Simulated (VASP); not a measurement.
# I (Fmmm) in VASP: notebook

The runs below take I through relaxation of cell and atoms, single point, with PBE+D3(BJ), r2SCAN, PBE.

All numbers are computed with VASP 6.6.1; they aren't measurements. Logs are shortened: lines on timing, memory, paths and dates and some standing lists are left out, and cuts for length are marked.

## 1. The cell of the first run

It takes space group Fmmm (No. 69, orthorhombic). The conventional cell has a = 4.384 Å, b = 4.731 Å, c = 7.820 Å, α = 90.00°, β = 90.00°, γ = 90.00°. Within 4.2 Å of I (site symmetry mmm) lie 4 I at 3.23 Å.

## 2. Relaxation of cell and atoms, PBE+D3(BJ)

File INCAR:

```
ALGO = Normal
EDIFF = 1E-7
EDIFFG = -0.02
ENCUT = 600
GGA = PE
IBRION = 2
ISIF = 3
ISMEAR = -1
IVDW = 12
LASPH = True
LCHARG = False
LREAL = False
LWAVE = False
NELM = 60
NSW = 80
PREC = Accurate
SIGMA = 0.05
```

File KPOINTS:

```
k-points
0
Gamma
  9 9 9
```

File POSCAR:

```
I
1.0
    0.0000000000      2.3656004428      3.9098401324
    2.1922454667      0.0000000000      3.9098401324
    2.1922454667      2.3656004428      0.0000000000
I
1
Direct
    0.0000000000      0.0000000000      0.0000000000
```

Potentials or basis: VASP PAW PBE potentials, release 64 (I).

Command:

```bash
> cat potpaw_PBE.64/I/POTCAR > POTCAR
> mpirun -np 1 vasp_std > vasp.out
```

OUTCAR:

```text
EDIFF = 1E-7
   EDIFFG = -0.02
   ENCUT = 600
   GGA = PE
   IBRION = 2
   ISIF = 3
   ISMEAR = -1
   IVDW = 12
   LASPH = True
   LREAL = False
   NELM = 60
   NSW = 80
   PREC = Accurate
 IVDW          = 12

 ion  position               nearest neighbor table
   1  0.000  0.000  0.000-

  LATTYP: Found a face centered orthorhombic cell.
 ALAT       =     4.3844909334
 B/A-ratio  =     1.0790764441
 C/A-ratio  =     1.7834864717

  Lattice vectors:

 A1 = (   0.0000000000,   2.3656004428,   3.9098401324)
 A2 = (   2.1922454667,   0.0000000000,   3.9098401324)
 A3 = (   2.1922454667,   2.3656004428,   0.0000000000)

Analysis of symmetry for initial positions (statically):
=====================================================================
 Subroutine PRICEL returns:
 Original cell was already a primitive cell.

 Routine SETGRP: Setting up the symmetry group for a
 face centered orthorhombic supercell.

 Subroutine GETGRP returns: Found  8 space group operations
 (whereof  8 operations were pure point group operations)
 out of a pool of  8 trial point group operations.

The static configuration has the point symmetry D_2h.

Analysis of symmetry for dynamics (positions and initial velocities):
=====================================================================
 Subroutine PRICEL returns:
 Original cell was already a primitive cell.

 Routine SETGRP: Setting up the symmetry group for a
 face centered orthorhombic supercell.

 Subroutine GETGRP returns: Found  8 space group operations
 (whereof  8 operations were pure point group operations)
 out of a pool of  8 trial point group operations.

The dynamic configuration has the point symmetry D_2h.

 Subroutine INISYM returns: Found  8 space group operations
 (whereof  8 operations are pure point group operations),
 and found     1 'primitive' translations

----------------------------------------------------------------------------------------

                                     Primitive cell

  volume of cell :      40.5527

  direct lattice vectors                    reciprocal lattice vectors
     0.000000000  2.365600443  3.909840132    -0.228076649  0.211362828  0.127882467
     2.192245467  0.000000000  3.909840132     0.228076649 -0.211362828  0.127882467
     2.192245467  2.365600443  0.000000000     0.228076649  0.211362828 -0.127882467

  length of vectors
     4.569782852  4.482498193  3.225214046     0.336224818  0.336224818  0.336224818

  position of ions in fractional coordinates (direct lattice)
     0.000000000  0.000000000  0.000000000

  ion indices of the primitive-cell ions
   primitive index   ion index
                 1           1

----------------------------------------------------------------------------------------

 KPOINTS: k-points
[... 75 lines left out ...]
   ISYM   =      2    0-nonsym 1-usesym 2-fastsym
   POTIM  = 0.5000    time-step for ionic-motion
   TEBEG  =    0.0;   TEEND  =   0.0 temperature during run
   PSTRESS=    0.0 pullay stress
   NELECT =       7.0000    total number of electrons
   NUPDOWN=      -1.0000    fix difference up-down
   EMIN   =  10.00;   EMAX   =-10.00  energy-range for DOS
   EFERMI =   0.00;   METHOD = LEGACY
   ISMEAR =    -1;   SIGMA  =   0.05  broadening in eV -4-tet -1-fermi 0-gaus
   EFERMI_NEDOS =   21; number of points for ismear=-14 and -15
   IALGO  =     38    algorithm
   IMIX   =      4    mixing-type and parameters
     AMIX     =   0.40;   BMIX     =  1.00
     AMIX_MAG =   1.60;   BMIX_MAG =  1.00
  volume/ion in A,a.u.               =      40.55       273.66
  Fermi-wavevector in a.u.,A,eV,Ry     =   0.911523  1.722529 11.304731  0.830874
  Thomas-Fermi vector in A             =   2.035812
   LORBIT       =      0    0 simple, 1 ext, 2 COOP (PROOUT), +10 PAW based schemes
   GGA     = PE    functional components
   LHFCALC =     F    Hartree Fock is set to
   AEXX    =    0.0000 exact exchange contribution
   IVDW    =    12    specifies the selected vdW correction
   LEPSILON=     F    determine dielectric tensor
   LRPA    =     F    only Hartree local field effects (RPA)
 conjugate gradient relaxation of ions
 non-spin polarized calculation
  energy-cutoff  :      600.00
  volume of cell :       40.55
 maximum number of plane-waves:      1376
 NGX is ok and might be reduce to    40

--------------------------------------- Ionic step        1  -------------------------------------------

 number of electron       6.9999999 magnetization

 Free energy of the ion-electron system (eV)
  ---------------------------------------------------
  ext. energy  EPLUGINS =         0.00000000
  ---------------------------------------------------
  free energy    TOTEN  =        -1.39167171 eV

  energy without entropy =       -1.38654001  energy(sigma->0) =       -1.38910586

------------------------ aborting loop because EDIFF is reached ----------------------------------------

 Edisp (eV)   -0.31720

 E8    (eV) :    -0.1413
[... 102 lines left out ...]
  FREE ENERGIE OF THE ION-ELECTRON SYSTEM (eV)
  ---------------------------------------------------
  free  energy   TOTEN  =        -1.7129563623 eV

  energy  without entropy=       -1.7082788908  energy(sigma->0) =       -1.71061763

[... ionic steps 4 to 10 ...]

--------------------------------------- Ionic step       11  -------------------------------------------

 number of electron       7.0000000 magnetization

------------------------ aborting loop because EDIFF is reached ----------------------------------------
[... 73 lines left out ...]
--------------------------------------- Ionic step       13  -------------------------------------------

 number of electron       7.0000000 magnetization

 Free energy of the ion-electron system (eV)
  ---------------------------------------------------
  ext. energy  EPLUGINS =         0.00000000
  ---------------------------------------------------
  free energy    TOTEN  =        -1.37081419 eV

  energy without entropy =       -1.36577563  energy(sigma->0) =       -1.36829491

 E-fermi :   4.3129     XC(G=0):  -8.6477

 val. band max:        4.3029635474   @ k =   0.3333   0.2222   0.1111
 cond. band min:       4.3530579425   @ k =  -0.3333   0.4444   0.1111
 fundamental gap:      0.0500943950
 Fermi energy:         4.3129081697

 k-point     1 :       0.0000    0.0000    0.0000
  band No.  band energies     occupation
      1      -9.8296      2.00000
      2       2.6017      2.00000
      3       5.2025      0.00000
      4       5.3896      0.00000
      5       9.1066      0.00000
      6      11.7926      0.00000
      7      12.7227      0.00000
[... 221 lines left out ...]
 k-point    24 :       0.4444    0.4444    0.0000
  band No.  band energies     occupation
      1      -9.4503      2.00000
      2      -0.1168      2.00000
      3       4.8629      0.00003
      4       5.0717      0.00000
      5      11.0777      0.00000
      6      11.4619      0.00000
      7      15.8028      0.00000

 [... further k-points ...]

------------------------ aborting loop because EDIFF is reached ----------------------------------------

 Edisp (eV)   -0.34809

 E8    (eV) :    -0.1558
[... 24 lines left out ...]
  FREE ENERGIE OF THE ION-ELECTRON SYSTEM (eV)
  ---------------------------------------------------
  free  energy   TOTEN  =        -1.7189001521 eV

  energy  without entropy=       -1.7138615968  energy(sigma->0) =       -1.71638087

 reached required accuracy - stopping structural energy minimisation
```

OSZICAR:

```text
N       E                     dE             d eps       ncg     rms          rms(c)
DAV:   1     0.245544865074E+02    0.24554E+02   -0.26872E+03  1750   0.793E+02
DAV:   2    -0.555496380014E+00   -0.25110E+02   -0.24182E+02  2345   0.102E+02
DAV:   3    -0.141504277436E+01   -0.85955E+00   -0.84521E+00  2191   0.224E+01
[... 137 lines left out ...]
DAV:   3    -0.137080753186E+01    0.11714E-03   -0.45686E-04  2380   0.128E-01    0.147E-02
DAV:   4    -0.137081187334E+01   -0.43415E-05   -0.12302E-05  2072   0.254E-02    0.117E-02
DAV:   5    -0.137081392439E+01   -0.20511E-05   -0.11983E-06  2303   0.938E-03    0.331E-03
DAV:   6    -0.137081418435E+01   -0.25996E-06   -0.23614E-07  2170   0.424E-03    0.491E-04
DAV:   7    -0.137081418686E+01   -0.25078E-08   -0.20498E-08  1001   0.138E-03
  13 F= -.17189002E+01 E0= -.17163809E+01  d E =-.279865E-03
```

CONTCAR:

```text
I
   1.00000000000000
    -0.0000000000000005    2.3158806216971097    3.6798308596347269
     2.2008280682306993   -0.0000000000000002    3.6798308596347269
     2.2008280682306993    2.3158806216971093    0.0000000000000000
  I
     1
Direct
     0.0000000000000000    0.0000000000000000    0.0000000000000000

  0.00000000E+00  0.00000000E+00  0.00000000E+00
```

It took 2.7 min on 1 thread of Intel Xeon 6975P-C (Granite Rapids), shared host; peak memory 0.23 GiB.

What came out:

```
Free energy                           : -1.7189 eV
Relaxed volume                        : 37.51 Å³/atom
Relaxed cell                          : a = 4.348 Å, b = 4.288 Å, c = 3.195 Å, α = 69.29°, β = 67.29°, γ = 43.42°
Space group after relaxing (to 0.1 Å) : Fmmm (No. 69)
Energy gained by relaxing             : 10.0 meV/atom
Ionic steps                           : 13
Pressure after relaxing               : 0.0 GPa
Band gap on the k mesh                : zero (an odd number of electrons rules out a gap without spin polarisation)
Dispersion energy per atom            : -0.348 eV
```

Step by step:
```tsv
step	energy change (eV)	largest force (eV/Å)	pressure (GPa)	volume (Å³)
1	0.0000	0.0000	-0.96	40.55
2	-0.0040	0.0000	0.04	39.15
3	-0.0041	0.0000	-0.05	39.26
4	-0.0062	0.0000	-0.04	38.83
5	-0.0093	0.0000	0.03	37.79
6	-0.0042	0.0000	0.39	35.71
7	-0.0096	0.0000	0.07	37.40
8	-0.0097	0.0000	0.11	37.32
9	-0.0096	0.0000	0.06	37.36
10	-0.0097	0.0000	-0.08	37.52
11	-0.0097	0.0000	-0.07	37.53
12	-0.0098	0.0000	-0.06	37.52
13	-0.0100	0.0000	-0.02	37.51
```

Final structure:
```cif
data_structure
_symmetry_space_group_name_H-M 'P 1'
_symmetry_Int_Tables_number 1
_cell_length_a 4.3479
_cell_length_b 4.2877
_cell_length_c 3.1948
_cell_angle_alpha 69.293
_cell_angle_beta 67.288
_cell_angle_gamma 43.419
_cell_volume 37.51
loop_
_atom_site_label
_atom_site_type_symbol
_atom_site_fract_x
_atom_site_fract_y
_atom_site_fract_z
_atom_site_occupancy
I1 I 0.00000 0.00000 0.00000 1
```

Levels at points of the mesh, in eV from the Fermi level:
```csv
k point,band 1,band 2,band 3,band 4,band 5,band 6,band 7
"(0.00, 0.00, 0.00)",-14.14,-1.71,0.89,1.08,4.79,7.48,8.41
```

Caveat: spin-orbit coupling is left out, which moves the levels of the heavy elements; an odd number of electrons without spin polarisation forces a metal; a magnetic or distorted state may lie lower.

(Continued in part 2 of 2.)

The gap in the log of VASP goes by the Fermi energy; the results here count the filled bands.